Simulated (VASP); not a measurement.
Cl2O (antifluorite type): single point with PBE

The system is Cl2O (antifluorite type).

```xyz
3
Lattice="0.0000 2.9487 2.9487 2.9487 0.0000 2.9487 2.9487 2.9487 0.0000" Properties=species:S:1:pos:R:3 pbc="T T T"
Cl    1.4744    1.4744    1.4744
Cl    4.4231    4.4231    4.4231
O     0.0000    0.0000    0.0000
```

```
Program             : VASP 6.6.1
Task                : single point
Functional          : PBE
Potentials or basis : VASP PAW PBE potentials, release 64 (Cl, O)
Cutoff              : 520 eV
k mesh              : 16 × 16 × 16
Occupations         : fermi-dirac, width 0.0612256 eV
Spin                : no spin polarisation
```

| Property | Result |
| --- | --- |
| Pressure | 2.8 GPa |
| Band gap on the k mesh | zero (bands 10 and 11 overlap by 0.35 eV) |

Levels at points of the mesh, in eV from the Fermi level:
```
           k point  band 7  band 8  band 9  band 10  band 11  band 12  band 13  band 14
(0.00, 0.00, 0.00)   -2.73   -2.73   -2.73     0.26     0.26     0.26     9.07     9.68
(0.50, 0.00, 0.00)   -2.32   -2.32   -1.79     0.00     0.20     0.20     9.79    12.17
(0.50, 0.50, 0.00)   -1.33   -0.19   -0.19     0.09     0.09     0.28     7.96    11.38
```

Run time: 2.1 min on 1 thread of Intel(R) Xeon(R) Platinum 8488C (Sapphire Rapids), on a shared host, peak memory 0.23 GiB.
